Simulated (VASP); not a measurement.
# Si9O16 (a cell with a defect) in VASP: single point with PBE+D3(BJ)

Aim: the single point of Si9O16 (a cell with a defect) with PBE+D3(BJ).

Everything below comes from runs of VASP 6.6.1. Logs are shortened: lines on timing, memory, paths and dates and some standing lists are left out, and cuts for length are marked.

**1. The cell of the first run**

The cell holds a defect, 25 atoms: a = 5.804 Å, b = 5.804 Å, c = 5.283 Å, α = 90.00°, β = 90.00°, γ = 90.00°.

**2. Single point, PBE+D3(BJ)**

Input file INCAR:

```
ALGO = Normal
EDIFF = 1E-7
ENCUT = 520
GGA = PE
ISIF = 2
ISMEAR = -1
IVDW = 12
LASPH = T
LCHARG = F
LREAL = Auto
LWAVE = F
NBANDS = 84
NELM = 100
PREC = Accurate
SIGMA = 0.02
```

Input file KPOINTS:

```
k-points
0
Gamma
  3 3 3
```

Input file POSCAR:

```
Si9O16
1.0
   -4.1043000000     -4.1043000000      0.0000000000
    4.1043000000     -4.1043000000      0.0000000000
    0.0000000000      0.0000000000      5.2834000000
Si O
9 16
Direct
    0.4760949492      0.4753545062     -0.0153651058
    0.0400903930      0.4823285335      0.2364490669
    0.4637701922      0.4774117389      0.5100798728
   -0.0310296518      0.5065838267      0.7471342317
    0.0270647857      0.0145245231     -0.0043772949
    0.5359846990      0.0024800819      0.2539898550
    0.0285881880      0.0203110153      0.5109480637
    0.5157136418     -0.0068775431      0.7516828179
    0.7633587944      0.7007430012      0.2657031457
    0.1808968643      0.5089476890     -0.0251987357
    0.0223666642      0.2067552323      0.2492287164
    0.7620779426      0.4623386448     -0.0448294659
    0.0401130522      0.8462761007      0.2601362759
    0.1727056989      0.5077913408      0.5119540447
    0.0348679434      0.2063680774      0.7518705758
    0.7561046951      0.5028076651      0.5278152326
   -0.0001660454      0.8101463100      0.7522315176
    0.7211456278      0.0371159516     -0.0201245410
    0.4469384548      0.6443104793      0.2451287050
    0.3258614136     -0.0128450649      0.0033328917
    0.4806982920      0.2867521867      0.2497995609
    0.7240311381      0.0536676169      0.5272035053
    0.4838297639      0.6929789489      0.7505916645
    0.3280554540     -0.0139068782      0.5007765833
    0.4528866067      0.2888537631      0.7459090737
```

Potentials or basis: VASP PAW PBE potentials, release 64 (Si, O).

Run with:

```
$ cat potpaw_PBE.64/Si/POTCAR potpaw_PBE.64/O/POTCAR > POTCAR
$ mpirun -np 1 vasp_std > vasp.out
```

OUTCAR:

```text
EDIFF = 1E-7
   ENCUT = 520
   GGA = PE
   ISIF = 2
   ISMEAR = -1
   IVDW = 12
   LASPH = T
   LREAL = Auto
   NELM = 100
   PREC = Accurate
 IVDW          = 12

 ion  position               nearest neighbor table
   1  0.476  0.475  0.985-  25 1.67  12 1.67  19 1.70  10 1.73  23 1.77  21 1.78   3 2.51   9 2.59
                             3 2.78   2 2.86   8 3.07   6 3.11   4 3.13
   2  0.040  0.482  0.236-  11 1.60  10 1.61  14 1.65   9 2.05  13 2.12  12 2.20  16 2.26  19 2.54
                             4 2.62   4 2.73   3 2.85   1 2.86   5 3.00   7 3.05
   3  0.464  0.477  0.510-  25 1.66  14 1.70  19 1.71  16 1.71  21 1.77  23 1.79   1 2.51   9 2.52
                             1 2.78   2 2.85   6 3.10   8 3.10   4 3.14
   4  0.969  0.507  0.747-  12 1.65  16 1.69  14 1.72  10 1.72  17 1.77  15 1.78   2 2.62   2 2.73
                             9 3.03   7 3.11   1 3.13   3 3.14
   5  0.027  0.015  0.996-  15 1.70  13 1.71  20 1.74  11 1.74  17 1.76  18 1.78   7 2.56   7 2.72
                             9 2.77   2 3.00   8 3.12
   6  0.536  0.002  0.254-  21 1.68  24 1.78  20 1.80  18 1.81  22 1.83  19 2.14   9 2.19   8 2.63
                             8 2.66   3 3.10   1 3.11
   7  0.029  0.020  0.511-  13 1.67  15 1.67  24 1.75  11 1.76  17 1.77  22 1.78   5 2.56   5 2.72
                             9 2.74   2 3.05   8 3.10   4 3.11
   8  0.516  0.993  0.752-  18 1.71  24 1.72  20 1.73  22 1.73  23 1.75  25 1.76   6 2.63   6 2.66
                             1 3.07   3 3.10   7 3.10   5 3.12
   9  0.763  0.701  0.266-  16 1.80  13 1.82  19 1.87   2 2.05  12 2.15   6 2.19  18 2.48  22 2.48
                             3 2.52   1 2.59   7 2.74   5 2.77   4 3.03
  10  0.181  0.509  0.975-   2 1.61   4 1.72   1 1.73
  11  0.022  0.207  0.249-   2 1.60   5 1.74   7 1.76
  12  0.762  0.462  0.955-   4 1.65   1 1.67   9 2.15   2 2.20
  13  0.040  0.846  0.260-   7 1.67   5 1.71   9 1.82   2 2.12
  14  0.173  0.508  0.512-   2 1.65   3 1.70   4 1.72
  15  0.035  0.206  0.752-   7 1.67   5 1.70   4 1.78
  16  0.756  0.503  0.528-   4 1.69   3 1.71   9 1.80   2 2.26
  17  1.000  0.810  0.752-   5 1.76   4 1.77   7 1.77
  18  0.721  0.037  0.980-   8 1.71   5 1.78   6 1.81   9 2.48
  19  0.447  0.644  0.245-   1 1.70   3 1.71   9 1.87   6 2.14   2 2.54
  20  0.326  0.987  0.003-   8 1.73   5 1.74   6 1.80
  21  0.481  0.287  0.250-   6 1.68   3 1.77   1 1.78
  22  0.724  0.054  0.527-   8 1.73   7 1.78   6 1.83   9 2.48
  23  0.484  0.693  0.751-   8 1.75   1 1.77   3 1.79
  24  0.328  0.986  0.501-   8 1.72   7 1.75   6 1.78
  25  0.453  0.289  0.746-   3 1.66   1 1.67   8 1.76

  LATTYP: Found a simple tetragonal cell.
 ALAT       =     5.8043567240
 C/A-ratio  =     0.9102472937

  Lattice vectors:

 A1 = (  -4.1043000000,  -4.1043000000,   0.0000000000)
 A2 = (   4.1043000000,  -4.1043000000,   0.0000000000)
 A3 = (   0.0000000000,   0.0000000000,   5.2834000000)

Analysis of symmetry for initial positions (statically):
[... 171 lines left out ...]
   NELECT =     132.0000    total number of electrons
   NUPDOWN=      -1.0000    fix difference up-down
   EMIN   =  10.00;   EMAX   =-10.00  energy-range for DOS
   EFERMI =   0.00;   METHOD = LEGACY
   ISMEAR =    -1;   SIGMA  =   0.02  broadening in eV -4-tet -1-fermi 0-gaus
   EFERMI_NEDOS =   21; number of points for ismear=-14 and -15
   IALGO  =     38    algorithm
   IMIX   =      4    mixing-type and parameters
     AMIX     =   0.40;   BMIX     =  1.00
     AMIX_MAG =   1.60;   BMIX_MAG =  1.00
  volume/ion in A,a.u.               =       7.12        48.05
  Fermi-wavevector in a.u.,A,eV,Ry     =   1.481809  2.800213 29.875103  2.195758
  Thomas-Fermi vector in A             =   2.595673
   LORBIT       =      0    0 simple, 1 ext, 2 COOP (PROOUT), +10 PAW based schemes
   GGA     = PE    functional components
   LHFCALC =     F    Hartree Fock is set to
   AEXX    =    0.0000 exact exchange contribution
   IVDW    =    12    specifies the selected vdW correction
   LEPSILON=     F    determine dielectric tensor
   LRPA    =     F    only Hartree local field effects (RPA)
 non-spin polarized calculation
  energy-cutoff  :      520.00
  volume of cell :      178.00
 maximum number of plane-waves:      4807
 NGX is ok and might be reduce to    48

 number of electron     131.9999995 magnetization

 Free energy of the ion-electron system (eV)
  ---------------------------------------------------
  ext. energy  EPLUGINS =         0.00000000
  ---------------------------------------------------
  free energy    TOTEN  =      -172.39420177 eV

  energy without entropy =     -172.39420177  energy(sigma->0) =     -172.39420177

 E-fermi :  13.6816     XC(G=0): -12.8426

 val. band max:       13.1619025973   @ k =  -0.3333  -0.3333   0.3333
 cond. band min:      15.5600167358   @ k =   0.0000   0.0000   0.3333
 fundamental gap:      2.3981141385
 Fermi energy:        13.6816054936

 k-point     1 :       0.0000    0.0000    0.0000
  band No.  band energies     occupation
      1     -13.6496      2.00000
      2     -11.9604      2.00000
      3     -11.3243      2.00000
      4     -11.0206      2.00000
      5     -10.7455      2.00000
      6     -10.3895      2.00000
[... 1123 lines left out ...]
     77      19.6861      0.00000
     78      19.9465      0.00000
 [bands above 78 left out]

------------------------ aborting loop because EDIFF is reached ----------------------------------------

 Edisp (eV)   -6.99009

 E8    (eV) :    -2.4345

  FORCE on cell =-STRESS in cart. coord.  units (eV):
  Direction    XX          YY          ZZ          XY          YZ          ZX
  --------------------------------------------------------------------------------------
  -------------------------------------------------------------------------------------
  Total      53.47419    81.54718    72.41425   -12.60666    -3.76844     3.37633
  in kB     481.31909   734.00305   651.79784  -113.47208   -33.91958    30.39018
  external pressure =      622.37 kB  Pullay stress =        0.00 kB

 VOLUME and BASIS-vectors are now :
 -----------------------------------------------------------------------------
  energy-cutoff  :      520.00
  volume of cell :      178.00
      direct lattice vectors                 reciprocal lattice vectors
    -4.104300000 -4.104300000  0.000000000    -0.121823453 -0.121823453  0.000000000
     4.104300000 -4.104300000  0.000000000     0.121823453 -0.121823453  0.000000000
     0.000000000  0.000000000  5.283400000     0.000000000  0.000000000  0.189272060

 POSITION                                       TOTAL-FORCE (eV/Angst)
 -----------------------------------------------------------------------------------
     -0.00304     -3.90503      5.20222         0.019655      0.029222      0.004631
      1.81508     -2.14416      1.24926         0.099268      0.011701      0.013524
      0.05599     -3.86289      2.69496         0.013191      0.026529      0.007573
     -1.89777     -6.05612      3.94741        -0.036976     -0.028602     -0.013732
     -0.05147     -0.17070      5.26027        -0.000470     -0.011806      0.007760
     -2.18966     -2.21002      1.34193        -0.005974      0.046071     -0.005930
[... 17 lines left out ...]
      2.70078     -5.39366      2.64580         0.010603     -0.000675     -0.011161
     -0.67324     -3.04432      3.94094        -0.048229      0.034604      0.001780
 -----------------------------------------------------------------------------------
    total drift:                                0.015516     -0.003484      0.008062

  FREE ENERGIE OF THE ION-ELECTRON SYSTEM (eV)
  ---------------------------------------------------
  free  energy   TOTEN  =      -179.3842916916 eV

  energy  without entropy=     -179.3842916916  energy(sigma->0) =     -179.38429169
```

stdout:

```text
POSCAR found type information on POSCAR SiO
 POSCAR found :  2 types and      25 ions
 scaLAPACK will be used
 LDA part: xc-table for (Slater+PW92), standard interpolation
 POSCAR, INCAR and KPOINTS ok, starting setup
 FFT: planning ... GRIDC
 FFT: planning ... GRID_SOFT
 FFT: planning ... GRID
 WAVECAR not read
 entering main loop
```

It took 10 min on 1 thread of AMD EPYC 7R43 (Zen 3), shared host; peak memory 0.3 GiB.

What came out:

* Free energy: -179.3843 eV
* Pressure: 62.2 GPa
* Largest force: 0.101 eV/Å
* Band gap on the k mesh: 2.40 eV
* Dispersion energy per atom: -0.280 eV

Forces in eV/Å, atoms in the order of the input:
```
Si   0.020  0.029  0.005
Si   0.099  0.012  0.014
Si   0.013  0.027  0.008
Si  -0.037 -0.029 -0.014
Si   0.000 -0.012  0.008
Si  -0.006  0.046 -0.006
Si  -0.004 -0.020 -0.011
Si   0.017  0.008  0.001
Si  -0.022 -0.004 -0.008
O   -0.033 -0.021 -0.012
O   -0.025  0.010  0.006
O    0.005  0.015 -0.002
O   -0.028 -0.002 -0.006
O   -0.022 -0.006  0.006
O    0.033 -0.018  0.005
O    0.008 -0.016  0.008
O   -0.003  0.011 -0.006
O   -0.014 -0.004  0.002
O    0.029 -0.006  0.001
O    0.001 -0.007  0.013
O    0.015 -0.012 -0.001
O   -0.014 -0.010 -0.001
O    0.007 -0.024  0.000
O    0.011 -0.001 -0.011
O   -0.048  0.035  0.002
```

Levels at points of the mesh, in eV from the valence-band top:
```tsv
k point	band 64	band 65	band 66	band 67	band 68	band 69
(0.00, 0.00, 0.00)	-3.35	-1.23	-0.64	2.68	2.86	3.53
```
